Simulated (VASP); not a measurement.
# SbAs in VASP: further runs

SbAs is run at these levels: PBE+D3(BJ); tasks: single point.

Program: VASP 6.6.1. These are calculated values, not measurements. Logs are shortened: lines on timing, memory, paths and dates and some standing lists are left out, and cuts for length are marked.

### 1 The cell of the first run

The cell holds a slab with vacuum, 2 atoms: a = 3.830 Å, b = 3.830 Å, c = 28.000 Å, α = 90.00°, β = 90.00°, γ = 120.00°.

### 2 Single point, PBE+D3(BJ)

INCAR

```
PREC = Accurate ; ENCUT = 400
EDIFF = 1E-6 ; ISMEAR = 0
SIGMA = 0.02 ; LREAL = False
LASPH = True ; NELM = 120
ALGO = Normal ; ISIF = 2
LWAVE = False ; LCHARG = False
LDIPOL = True ; IDIPOL = 3
DIPOL = 0.5 0.5 0.500 ; GGA = PE
IVDW = 12 ; NBANDS = 12
GGA_COMPAT = False ; NELMDL = -8
```

KPOINTS

```
regular mesh
0
Gamma
  9 9 1
```

POSCAR

```
SbAs
1.0
    3.8300000000      0.0000000000      0.0000000000
   -1.9150000000      3.3168772965      0.0000000000
    0.0000000000      0.0000000000     28.0000000000
As Sb
1 1
Direct
    0.3333333333      0.6666666667      0.5348928571
    0.6666666667      0.3333333333      0.4651071429
```

Potentials or basis: VASP PAW PBE potentials, release 64 (As, Sb).

Command:

```
> cat potpaw_PBE.64/As/POTCAR potpaw_PBE.64/Sb/POTCAR > POTCAR
> mpirun -np 1 vasp_std > vasp.out
```

OUTCAR:

```text
PREC = Accurate
   ENCUT = 400
   EDIFF = 1E-6
   ISMEAR = 0
   LREAL = False
   LASPH = True
   NELM = 120
   ISIF = 2
   GGA = PE
   IVDW = 12
   NELMDL = -8
 IVDW          = 12

 ion  position               nearest neighbor table
   1  0.333  0.667  0.535-   2 2.95   2 2.95   2 2.95
   2  0.667  0.333  0.465-   1 2.95   1 2.95   1 2.95

  LATTYP: Found a hexagonal cell.
 ALAT       =     3.8300000000
 C/A-ratio  =     7.3107049608

  Lattice vectors:

 A1 = (   3.8300000000,   0.0000000000,   0.0000000000)
 A2 = (  -1.9150000000,   3.3168772965,   0.0000000000)
 A3 = (   0.0000000000,   0.0000000000,  28.0000000000)

Analysis of symmetry for initial positions (statically):
=====================================================================
 Subroutine PRICEL returns:
 Original cell was already a primitive cell.

 Routine SETGRP: Setting up the symmetry group for a
 hexagonal supercell.

 Subroutine GETGRP returns: Found  6 space group operations
 (whereof  6 operations were pure point group operations)
 out of a pool of 24 trial point group operations.

The static configuration has the point symmetry C_3v.

Analysis of symmetry for dynamics (positions and initial velocities):
=====================================================================
 Subroutine PRICEL returns:
 Original cell was already a primitive cell.

 Routine SETGRP: Setting up the symmetry group for a
 hexagonal supercell.

 Subroutine GETGRP returns: Found  6 space group operations
 (whereof  6 operations were pure point group operations)
 out of a pool of 24 trial point group operations.

The dynamic configuration has the point symmetry C_3v.

 Subroutine INISYM returns: Found  6 space group operations
 (whereof  6 operations are pure point group operations),
 and found     1 'primitive' translations

----------------------------------------------------------------------------------------

                                     Primitive cell

  volume of cell :     355.7019

  direct lattice vectors                    reciprocal lattice vectors
     3.830000000  0.000000000  0.000000000     0.261096606  0.150744196  0.000000000
    -1.915000000  3.316877296  0.000000000     0.000000000  0.301488391  0.000000000
     0.000000000  0.000000000 28.000000000     0.000000000  0.000000000  0.035714286

  length of vectors
     3.830000000  3.830000000 28.000000000     0.301488391  0.301488391  0.035714286

  position of ions in fractional coordinates (direct lattice)
     0.333333333  0.666666667  0.534892857
     0.666666667  0.333333333  0.465107143

  ion indices of the primitive-cell ions
   primitive index   ion index
                 1           1
                 2           2

----------------------------------------------------------------------------------------

 KPOINTS: regular mesh

Automatic generation of k-mesh.
 Grid dimensions read from file:
 generate k-points for:    9    9    1

 Generating k-lattice:

  Cartesian coordinates                     Fractional coordinates (reciprocal lattice)
     0.029010734  0.016749355  0.000000000     0.111111111  0.000000000  0.000000000
     0.000000000  0.033498710  0.000000000     0.000000000  0.111111111  0.000000000
     0.000000000  0.000000000  0.035714286     0.000000000  0.000000000  1.000000000

  Length of vectors
     0.033498710  0.033498710  0.035714286

  Shift w.r.t. Gamma in fractional coordinates (k-lattice)
     0.000000000  0.000000000  0.000000000

 Subroutine IBZKPT returns following result:
 ===========================================

 Found     12 irreducible k-points:

 Following reciprocal coordinates:
            Coordinates               Weight
  0.000000  0.000000  0.000000      1.000000
  0.111111 -0.000000  0.000000      6.000000
  0.222222  0.000000  0.000000      6.000000
  0.333333 -0.000000  0.000000      6.000000
  0.444444  0.000000  0.000000      6.000000
  0.111111  0.111111  0.000000      6.000000
  0.222222  0.111111  0.000000     12.000000
  0.333333  0.111111  0.000000     12.000000
  0.444444  0.111111  0.000000      6.000000
  0.222222  0.222222  0.000000      6.000000
  0.333333  0.222222  0.000000     12.000000
  0.333333  0.333333  0.000000      2.000000
   k-points           NKPTS =     12   k-points in BZ     NKDIM =     12   number of bands    NBANDS=     12
   number of dos      NEDOS =    301   number of ions     NIONS =      2
   total plane-waves  NPLWV = 150528
   dimension x,y,z NGX =    28 NGY =   28 NGZ =  192
   dimension x,y,z NGXF=    56 NGYF=   56 NGZF=  384
   ions per type =               1   1
   NGX,Y,Z   is equivalent  to a cutoff of  12.15, 12.15, 11.40 a.u.
   NGXF,Y,Z  is equivalent  to a cutoff of  24.31, 24.31, 22.80 a.u.
 SYSTEM =  unknown system
   PREC   = accura    normal or accurate (medium, high low for compatibility)
   ISTART =      0    job   : 0-new  1-cont  2-samecut
   ICHARG =      2    charge: 1-file 2-atom 10-const
   ISPIN  =      1    spin polarized calculation?
   LNONCOLLINEAR =      F non collinear calculations
   LSORBIT =      F    spin-orbit coupling
   LASPH  =      T    aspherical Exc in radial PAW
   ENCUT  =  400.0 eV  29.40 Ry    5.42 a.u.   6.25  6.25 45.66*2*pi/ulx,y,z
   NELM   =    120;   NELMIN=  2; NELMDL= -8     # of ELM steps
   EDIFF  = 0.1E-05   stopping-criterion for ELM
   LREAL  =      F    real-space projection
[... 7 lines left out ...]
   TEBEG  =    0.0;   TEEND  =   0.0 temperature during run
   PSTRESS=    0.0 pullay stress
   NELECT =      10.0000    total number of electrons
   NUPDOWN=      -1.0000    fix difference up-down
   EMIN   =  10.00;   EMAX   =-10.00  energy-range for DOS
   EFERMI =   0.00;   METHOD = LEGACY
   ISMEAR =     0;   SIGMA  =   0.02  broadening in eV -4-tet -1-fermi 0-gaus
   EFERMI_NEDOS =   21; number of points for ismear=-14 and -15
   IALGO  =     38    algorithm
   IMIX   =      4    mixing-type and parameters
     AMIX     =   0.40;   BMIX     =  1.00
     AMIX_MAG =   1.60;   BMIX_MAG =  1.00
  volume/ion in A,a.u.               =     177.85      1200.20
  Fermi-wavevector in a.u.,A,eV,Ry     =   0.497790  0.940687  3.371453  0.247795
  Thomas-Fermi vector in A             =   1.504447
   LORBIT       =      0    0 simple, 1 ext, 2 COOP (PROOUT), +10 PAW based schemes
   GGA     = PE    functional components
   LHFCALC =     F    Hartree Fock is set to
   AEXX    =    0.0000 exact exchange contribution
   IVDW    =    12    specifies the selected vdW correction
   LEPSILON=     F    determine dielectric tensor
   LRPA    =     F    only Hartree local field effects (RPA)
 non-spin polarized calculation
 Gauss-broadening in eV      SIGMA  =   0.02
  energy-cutoff  :      400.00
  volume of cell :      355.70
 maximum number of plane-waves:      6511
 NGX is ok and might be reduce to    28
   NGX = 13   NGY = 13   NGZ = 91

 number of electron      10.0000000 magnetization

 dipolmoment           0.000000      0.000000     -0.000011 electrons x Angstroem

 number of electron       9.9999999 magnetization

 dipolmoment           0.000000      0.000000      0.031472 electrons x Angstroem

 Free energy of the ion-electron system (eV)
  ---------------------------------------------------
  ext. energy  EPLUGINS =         0.00000000
  ---------------------------------------------------
  free energy    TOTEN  =        -7.92965232 eV

  energy without entropy =       -7.92943513  energy(sigma->0) =       -7.92954372

 E-fermi :  -2.3105     XC(G=0):  -2.0104

 val. band max:       -2.3390912177   @ k =   0.1111  -0.0000   0.0000
 cond. band min:      -2.2819483341   @ k =   0.3333  -0.0000   0.0000
 fundamental gap:      0.0571428835
 Fermi energy:        -2.3105197760

 k-point     1 :       0.0000    0.0000    0.0000
  band No.  band energies     occupation
      1     -14.4891      2.00000
      2     -10.9244      2.00000
      3      -4.6844      2.00000
      4      -2.0650      0.00000
      5      -2.0650      0.00000
      6      -1.1190      0.00000
      7       0.1724      0.00000
      8       0.1724      0.00000
      9       0.9801      0.00000
     10       1.4756      0.00000
     11       1.5460      0.00000
     12       2.0433      0.00000

 k-point     2 :       0.1111   -0.0000    0.0000
  band No.  band energies     occupation
      1     -14.3573      2.00000
      2     -10.8623      2.00000
      3      -4.5924      2.00000
      4      -3.2174      2.00000
      5      -2.3391      1.95665
      6      -0.7340      0.00000
      7      -0.2403      0.00000
      8       0.2378      0.00000
      9       1.2109      0.00000
     10       1.6790      0.00000
     11       1.7242      0.00000
     12       2.2392      0.00000

 k-point     3 :       0.2222    0.0000    0.0000
  band No.  band energies     occupation
      1     -13.9771      2.00000
      2     -10.7291      2.00000
      3      -4.7688      2.00000
      4      -4.3752      2.00000
      5      -2.8740      2.00000
      6      -1.7164      0.00000
      7       0.0178      0.00000
      8       0.2159      0.00000
      9       1.6611      0.00000
     10       2.0280      0.00000
     11       2.2220      0.00000
     12       2.6557      0.00000
[... 106 lines left out ...]
 k-point    11 :       0.3333    0.2222    0.0000
  band No.  band energies     occupation
      1     -12.6228      2.00000
      2     -10.9108      2.00000
      3      -5.9975      2.00000
      4      -5.2720      2.00000
      5      -4.7079      2.00000
      6      -2.0920      0.00000
      7      -1.0083      0.00000
      8      -0.0715      0.00000
      9       3.3798      0.00000
     10       3.9605      0.00000
     11       4.4084      0.00000
     12       4.5656      0.00000

 k-point    12 :       0.3333    0.3333    0.0000
  band No.  band energies     occupation
      1     -12.4201      2.00000
      2     -10.9926      2.00000
      3      -6.0362      2.00000
      4      -5.3169      2.00000
      5      -4.9517      2.00000
      6      -2.4625      2.00000
      7      -0.8033      0.00000
      8      -0.1699      0.00000
      9       3.5381      0.00000
     10       4.5271      0.00000
     11       4.9643      0.00000
     12       5.1979      0.00000

------------------------ aborting loop because EDIFF is reached ----------------------------------------

 vacuum level on the upper side and lower side of the slab       (xc-potential included)         0.213        -0.226

 Edisp (eV)   -0.43585

 E8    (eV) :    -0.2082

  FORCE on cell =-STRESS in cart. coord.  units (eV):
  Direction    XX          YY          ZZ          XY          YZ          ZX
  --------------------------------------------------------------------------------------
  -------------------------------------------------------------------------------------
  Total      -1.72776    -1.72776    -6.01341     0.00000     0.00000     0.00000
  in kB      -7.78232    -7.78232   -27.08603     0.00000     0.00000     0.00000
  external pressure =      -14.22 kB  Pullay stress =        0.00 kB

 VOLUME and BASIS-vectors are now :
 -----------------------------------------------------------------------------
  energy-cutoff  :      400.00
  volume of cell :      355.70
      direct lattice vectors                 reciprocal lattice vectors
     3.830000000  0.000000000  0.000000000     0.261096606  0.150744196  0.000000000
    -1.915000000  3.316877296  0.000000000     0.000000000  0.301488391  0.000000000
     0.000000000  0.000000000 28.000000000     0.000000000  0.000000000  0.035714286

 POSITION                                       TOTAL-FORCE (eV/Angst)
 -----------------------------------------------------------------------------------
     -0.00000      2.21125     14.97700        -0.000000      0.000000     -3.074389
      1.91500      1.10563     13.02300         0.000000     -0.000000      3.074389
 -----------------------------------------------------------------------------------
    total drift:                                0.000000      0.000000     -0.000271

  FREE ENERGIE OF THE ION-ELECTRON SYSTEM (eV)
  ---------------------------------------------------
  free  energy   TOTEN  =        -8.3655071921 eV

  energy  without entropy=       -8.3652900044  energy(sigma->0) =       -8.36539860

 vacuum level on the upper side and lower side of the slab         1.704         1.257
```

It took 38 s on 1 thread of Intel Xeon 6975P-C (Granite Rapids), shared host; peak memory 0.39 GiB.

Results:

```yaml
Free_energy: -8.3655 eV
Largest_force: 3.074 eV/Å
Band_gap_on_the_k_mesh: zero (bands 5 and 6 overlap by 0.40 eV)
Dispersion_energy_per_atom: -0.218 eV
```

Forces in eV/Å, atoms in the order of the input:
```
As   0.000  0.000 -3.074
Sb   0.000  0.000  3.074
```

Levels at points of the mesh, in eV from the Fermi level:
```
           k point  band 1  band 2  band 3  band 4  band 5  band 6  band 7  band 8  band 9  band 10
(0.00, 0.00, 0.00)  -12.18   -8.61   -2.37    0.25    0.25    1.19    2.48    2.48    3.29     3.79
```

Caveat: spin-orbit coupling is left out, which moves the levels of the heavy elements.

### 3 Single point, PBE+D3(BJ)

INCAR

```
SYSTEM = SbAs
PREC = Accurate
ENCUT = 400
EDIFF = 1E-6
ISMEAR = 0
SIGMA = 0.02
LREAL = .False.
LASPH = .True.
NELM = 120
ALGO = Normal
ISIF = 2
LWAVE = .False.
LCHARG = .False.
LDIPOL = .True.
IDIPOL = 3
DIPOL = 0.5 0.5 0.500
GGA = PE
IVDW = 12
NBANDS = 12
GGA_COMPAT = .False.
NELMDL = -8
```

KPOINTS

```
Automatic mesh
0
Gamma
  9 9 1
  0 0 0
```

POSCAR

```
SbAs
1.0
    3.8300000000      0.0000000000      0.0000000000
   -1.9150000000      3.3168772965      0.0000000000
    0.0000000000      0.0000000000     28.0000000000
As Sb
1 1
Direct
    0.3333333333      0.6666666667      0.5058214286
    0.6666666667      0.3333333333      0.4941785714
```

Potentials or basis: VASP PAW PBE potentials, release 64 (As, Sb).

Command:

```
> cat potpaw_PBE.64/As/POTCAR potpaw_PBE.64/Sb/POTCAR > POTCAR
> mpirun -np 1 vasp_std > vasp.out
```

It took 29 s on 1 thread of Intel Xeon 6975P-C (Granite Rapids), shared host; peak memory 0.38 GiB.

It converged, with:

```yaml
Free_energy: -4.2837 eV
Largest_force: 3.345 eV/Å
Band_gap_on_the_k_mesh: zero (bands 5 and 6 overlap by 0.94 eV)
Dispersion_energy_per_atom: -0.234 eV
```

Forces in eV/Å, atoms in the order of the input:
```
As   0.000  0.000  3.345
Sb   0.000  0.000 -3.345
```

Levels at points of the mesh, in eV from the Fermi level:
```
           k point  band 3  band 4  band 5  band 6  band 7  band 8
(0.00, 0.00, 0.00)   -4.09   -4.09   -2.03    1.51    1.51    1.79
```

Caveat: spin-orbit coupling is left out, which moves the levels of the heavy elements.

[end of part 1 of 2]

The gap in the log of VASP goes by the Fermi energy; the results here count the filled bands.